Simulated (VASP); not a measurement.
# KAl (Fm-3m) in VASP: single point with r2SCAN

Aim: the single point of KAl with r2SCAN.

All numbers are computed with VASP 6.6.1; they aren't measurements. Logs are shortened: lines on timing, memory, paths and dates and some standing lists are left out, and cuts for length are marked.

### Step 1. The cell of the first run

The structure is cubic, space group Fm-3m (No. 225). The conventional cell has a = 5.995 Å, b = 5.995 Å, c = 5.995 Å, α = 90.00°, β = 90.00°, γ = 90.00°. Within 3.9 Å of K (site symmetry m-3m) lie 6 Al at 3.00 Å. Al (site symmetry m-3m) has 6 K at 3.00 Å within 3.9 Å.

### Step 2. Single point, r2SCAN

The input, POSCAR:

```
KAl
1.0
    0.0000000000      2.9973530000      2.9973530000
    2.9973530000      0.0000000000      2.9973530000
    2.9973530000      2.9973530000      0.0000000000
K Al
1 1
Direct
    0.0000000000      0.0000000000      0.0000000000
    0.5000000000      0.5000000000      0.5000000000
```

The input, INCAR.step1:

```
  PREC = Accurate
  ENCUT = 550
  ISMEAR = -1
  SIGMA = 0.1
  LREAL = False
  LASPH = True
  NELM = 120
  NBANDS = 13
  GGA = PE
  ALGO = Normal
  EDIFF = 1E-5
  LWAVE = True
  LCHARG = False
  GGA_COMPAT = False
```

The input, INCAR.step2:

```
  PREC = Accurate
  ENCUT = 550
  EDIFF = 1E-6
  ISMEAR = -1
  SIGMA = 0.1
  LREAL = False
  LASPH = True
  NELM = 120
  ALGO = Normal
  ISIF = 2
  LWAVE = False
  LCHARG = False
  METAGGA = R2SCAN
  LMIXTAU = True
  NBANDS = 13
  ISTART = 1
  GGA_COMPAT = False
```

The input, KPOINTS:

```
Automatic mesh
0
Gamma
  10 10 10
```

Potentials or basis: VASP PAW PBE potentials, release 64 (K_sv, Al).

Command:

```console
> cat potpaw_PBE.64/K_sv/POTCAR potpaw_PBE.64/Al/POTCAR > POTCAR
> cp INCAR.step1 INCAR
> mpirun -np 1 vasp_std > vasp.out
> cp INCAR.step2 INCAR
> mpirun -np 1 vasp_std > vasp.out
```

OUTCAR:

```text
PREC = Accurate
   ENCUT = 550
   EDIFF = 1E-6
   ISMEAR = -1
   LREAL = False
   LASPH = True
   NELM = 120
   ISIF = 2
   METAGGA = R2SCAN
   ISTART = 1

 ion  position               nearest neighbor table
   1  0.000  0.000  0.000-   2 3.00   2 3.00   2 3.00   2 3.00   2 3.00   2 3.00
   2  0.500  0.500  0.500-   1 3.00   1 3.00   1 3.00   1 3.00   1 3.00   1 3.00

  LATTYP: Found a face centered cubic cell.
 ALAT       =     5.9947060000

  Lattice vectors:

 A1 = (   0.0000000000,   2.9973530000,   2.9973530000)
 A2 = (   2.9973530000,   0.0000000000,   2.9973530000)
 A3 = (   2.9973530000,   2.9973530000,   0.0000000000)

Analysis of symmetry for initial positions (statically):
=====================================================================
 Subroutine PRICEL returns:
 Original cell was already a primitive cell.

 Routine SETGRP: Setting up the symmetry group for a
 face centered cubic supercell.

 Subroutine GETGRP returns: Found 48 space group operations
 (whereof 48 operations were pure point group operations)
 out of a pool of 48 trial point group operations.

The static configuration has the point symmetry O_h .

Analysis of symmetry for dynamics (positions and initial velocities):
=====================================================================
 Subroutine PRICEL returns:
 Original cell was already a primitive cell.

 Routine SETGRP: Setting up the symmetry group for a
 face centered cubic supercell.

 Subroutine GETGRP returns: Found 48 space group operations
 (whereof 48 operations were pure point group operations)
 out of a pool of 48 trial point group operations.

The dynamic configuration has the point symmetry O_h .

 Subroutine INISYM returns: Found 48 space group operations
 (whereof 48 operations are pure point group operations),
 and found     1 'primitive' translations

----------------------------------------------------------------------------------------

                                     Primitive cell

  volume of cell :      53.8572

  direct lattice vectors                    reciprocal lattice vectors
     0.000000000  2.997353000  2.997353000    -0.166813852  0.166813852  0.166813852
     2.997353000  0.000000000  2.997353000     0.166813852 -0.166813852  0.166813852
     2.997353000  2.997353000  0.000000000     0.166813852  0.166813852 -0.166813852

  length of vectors
     4.238897264  4.238897264  4.238897264     0.288930067  0.288930067  0.288930067

  position of ions in fractional coordinates (direct lattice)
     0.000000000  0.000000000  0.000000000
     0.500000000  0.500000000  0.500000000

  ion indices of the primitive-cell ions
   primitive index   ion index
                 1           1
                 2           2

----------------------------------------------------------------------------------------

 KPOINTS: Automatic mesh

Automatic generation of k-mesh.
 Grid dimensions read from file:
 generate k-points for:   10   10   10

 Generating k-lattice:

  Cartesian coordinates                     Fractional coordinates (reciprocal lattice)
    -0.016681385  0.016681385  0.016681385     0.100000000  0.000000000  0.000000000
     0.016681385 -0.016681385  0.016681385     0.000000000  0.100000000  0.000000000
     0.016681385  0.016681385 -0.016681385     0.000000000  0.000000000  0.100000000

  Length of vectors
     0.028893007  0.028893007  0.028893007

  Shift w.r.t. Gamma in fractional coordinates (k-lattice)
     0.000000000  0.000000000  0.000000000

 Subroutine IBZKPT returns following result:
 ===========================================

 Found     47 irreducible k-points:

 Following reciprocal coordinates:
            Coordinates               Weight
  0.000000  0.000000  0.000000      1.000000
  0.100000  0.000000  0.000000      8.000000
  0.200000  0.000000  0.000000      8.000000
  0.300000  0.000000  0.000000      8.000000
  0.400000  0.000000  0.000000      8.000000
  0.500000  0.000000  0.000000      4.000000
[... 16 lines left out ...]
  0.300000  0.300000  0.000000      6.000000
  0.400000  0.300000  0.000000     24.000000
 [... further k-points ...]
   k-points           NKPTS =     47   k-points in BZ     NKDIM =     47   number of bands    NBANDS=     13
   number of dos      NEDOS =    301   number of ions     NIONS =      2
   total plane-waves  NPLWV =  32768
   dimension x,y,z NGX =    32 NGY =   32 NGZ =   32
   dimension x,y,z NGXF=    64 NGYF=   64 NGZF=   64
   ions per type =               1   1
   NGX,Y,Z   is equivalent  to a cutoff of  12.55, 12.55, 12.55 a.u.
   NGXF,Y,Z  is equivalent  to a cutoff of  25.10, 25.10, 25.10 a.u.
 SYSTEM =  unknown system
   PREC   = accura    normal or accurate (medium, high low for compatibility)
   ISTART =      1    job   : 0-new  1-cont  2-samecut
   ICHARG =      0    charge: 1-file 2-atom 10-const
   ISPIN  =      1    spin polarized calculation?
   LNONCOLLINEAR =      F non collinear calculations
   LSORBIT =      F    spin-orbit coupling
   LASPH  =      T    aspherical Exc in radial PAW
   ENCUT  =  550.0 eV  40.42 Ry    6.36 a.u.   8.11  8.11  8.11*2*pi/ulx,y,z
   NELM   =    120;   NELMIN=  2; NELMDL=  0     # of ELM steps
   EDIFF  = 0.1E-05   stopping-criterion for ELM
   LREAL  =      F    real-space projection
   EDIFFG = 0.1E-04   stopping-criterion for IOM
   NSW    =      0    number of steps for IOM
   IBRION =     -1    ionic relax: 0-MD 1-quasi-New 2-CG
   NFREE  =      0    steps in history (QN), initial steepest desc. (CG)
   ISIF   =      2    stress and relaxation
   ISYM   =      2    0-nonsym 1-usesym 2-fastsym
   POTIM  = 0.5000    time-step for ionic-motion
   TEBEG  =    0.0;   TEEND  =   0.0 temperature during run
   PSTRESS=    0.0 pullay stress
   NELECT =      12.0000    total number of electrons
   NUPDOWN=      -1.0000    fix difference up-down
   EMIN   =  10.00;   EMAX   =-10.00  energy-range for DOS
   EFERMI =   0.00;   METHOD = LEGACY
   ISMEAR =    -1;   SIGMA  =   0.10  broadening in eV -4-tet -1-fermi 0-gaus
   EFERMI_NEDOS =   21; number of points for ismear=-14 and -15
   IALGO  =     38    algorithm
   IMIX   =      4    mixing-type and parameters
     AMIX     =   0.40;   BMIX     =  1.00
     AMIX_MAG =   1.60;   BMIX_MAG =  1.00
  volume/ion in A,a.u.               =      26.93       181.72
  Fermi-wavevector in a.u.,A,eV,Ry     =   0.992478  1.875511 13.401897  0.985012
  Thomas-Fermi vector in A             =   2.124292
   LORBIT       =      0    0 simple, 1 ext, 2 COOP (PROOUT), +10 PAW based schemes
   METAGGA = R2SCAN    functional components
   LHFCALC =     F    Hartree Fock is set to
   AEXX    =    0.0000 exact exchange contribution
   IVDW    =     0    specifies the selected vdW correction
   LEPSILON=     F    determine dielectric tensor
   LRPA    =     F    only Hartree local field effects (RPA)
 non-spin polarized calculation
  energy-cutoff  :      550.00
  volume of cell :       53.86
 maximum number of plane-waves:      1596
   NGX = 17   NGY = 17   NGZ = 17

 number of electron      12.0000001 magnetization

 Free energy of the ion-electron system (eV)
  ---------------------------------------------------
  ext. energy  EPLUGINS =         0.00000000
  ---------------------------------------------------
  free energy    TOTEN  =       -10.12117450 eV

  energy without entropy =      -10.07796099  energy(sigma->0) =      -10.09956775

 E-fermi :   3.0118     XC(G=0):  -9.0255

 val. band max:        2.9703337366   @ k =  -0.4000   0.4000   0.0000
 cond. band min:       3.0203403455   @ k =  -0.4000   0.4000   0.2000
 fundamental gap:      0.0500066089
 Fermi energy:         3.0118320553

 k-point     1 :       0.0000    0.0000    0.0000
  band No.  band energies     occupation
      1     -28.9967      2.00000
      2     -11.7443      2.00000
      3     -11.7443      2.00000
      4     -11.7443      2.00000
      5      -3.6107      2.00000
      6       6.7458      0.00000
      7       6.7458      0.00000
      8       6.7458      0.00000
      9       7.0768      0.00000
     10       7.0768      0.00000
     11       7.0768      0.00000
     12       8.3994      0.00000
     13       8.3994      0.00000

 k-point     2 :       0.1000    0.0000    0.0000
  band No.  band energies     occupation
      1     -28.9944      2.00000
      2     -11.7804      2.00000
      3     -11.7473      2.00000
      4     -11.7473      2.00000
      5      -3.4541      2.00000
      6       5.5977      0.00000
      7       6.1275      0.00000
      8       6.1275      0.00000
      9       7.4077      0.00000
     10       7.4077      0.00000
     11       7.6027      0.00000
     12       9.0230      0.00000
     13       9.0230      0.00000

 k-point     3 :       0.2000    0.0000    0.0000
  band No.  band energies     occupation
      1     -28.9885      2.00000
      2     -11.8719      2.00000
      3     -11.7552      2.00000
      4     -11.7552      2.00000
      5      -3.0077      2.00000
      6       4.1201      0.00003
      7       5.3753      0.00000
      8       5.3753      0.00000
      9       7.7409      0.00000
     10       7.9072      0.00000
     11       7.9072      0.00000
     12      10.2564      0.00000
     13      10.2564      0.00000
[... 305 lines left out ...]
 k-point    23 :       0.3000    0.3000    0.0000
  band No.  band energies     occupation
      1     -28.9764      2.00000
      2     -11.9489      2.00000
      3     -11.8133      2.00000
      4     -11.8133      2.00000
      5      -2.1697      2.00000
      6       2.8196      1.74479
      7       5.0904      0.00000
      8       5.1110      0.00000
      9       5.1110      0.00000
     10       9.2155      0.00000
     11      10.5988      0.00000
     12      11.1824      0.00000
     13      11.1824      0.00000

 k-point    24 :       0.4000    0.3000    0.0000
  band No.  band energies     occupation
      1     -28.9718      2.00000
      2     -11.9864      2.00000
      3     -11.8348      2.00000
      4     -11.8244      2.00000
      5      -1.7844      2.00000
      6       2.4278      1.99420
      7       4.1069      0.00004
      8       4.9374      0.00000
      9       5.7755      0.00000
     10       9.6072      0.00000
     11      10.4410      0.00000
     12      11.6359      0.00000
     13      11.6763      0.00000

 [... further k-points ...]

------------------------ aborting loop because EDIFF is reached ----------------------------------------

  FORCE on cell =-STRESS in cart. coord.  units (eV):
  Direction    XX          YY          ZZ          XY          YZ          ZX
  --------------------------------------------------------------------------------------
  -------------------------------------------------------------------------------------
  Total        4.5724844      4.5724844      4.5724844     -0.0000000      0.0000000      0.0000000
  in kB      136.0251270    136.0251270    136.0251270     -0.0000000      0.0000000      0.0000000
  external PRESSURE =     136.0251270 kB  Pullay stress =       0.0000000 kB

 VOLUME and BASIS-vectors are now :
 -----------------------------------------------------------------------------
  energy-cutoff  :      550.00
  volume of cell :       53.86
      direct lattice vectors                 reciprocal lattice vectors
     0.000000000  2.997353000  2.997353000    -0.166813852  0.166813852  0.166813852
     2.997353000  0.000000000  2.997353000     0.166813852 -0.166813852  0.166813852
     2.997353000  2.997353000  0.000000000     0.166813852  0.166813852 -0.166813852

 POSITION                                       TOTAL-FORCE (eV/Angst)
 -----------------------------------------------------------------------------------
      0.00000      0.00000      0.00000        -0.000000     -0.000000      0.000000
      2.99735      2.99735      2.99735         0.000000      0.000000     -0.000000
 -----------------------------------------------------------------------------------
    total drift:                                0.000000     -0.000000     -0.000000

  FREE ENERGIE OF THE ION-ELECTRON SYSTEM (eV)
  ---------------------------------------------------
  free  energy   TOTEN  =       -10.1211745048 eV

  energy  without entropy=      -10.0779609929  energy(sigma->0) =      -10.09956775
```

It took 79 s on 1 thread of Intel Xeon 8481C, shared host; peak memory 0.2 GiB.

What came out:

```yaml
Free_energy: -10.1212 eV
Pressure: 13.6 GPa
Band_gap_on_the_k_mesh: zero (bands 6 and 7 overlap by 4.20 eV)
```

Caveat: the cell stands under pressure; the PAW data sets were made with another functional, which shifts forces and pressure a little.

The gap in the log of VASP goes by the Fermi energy; the results here count the filled bands.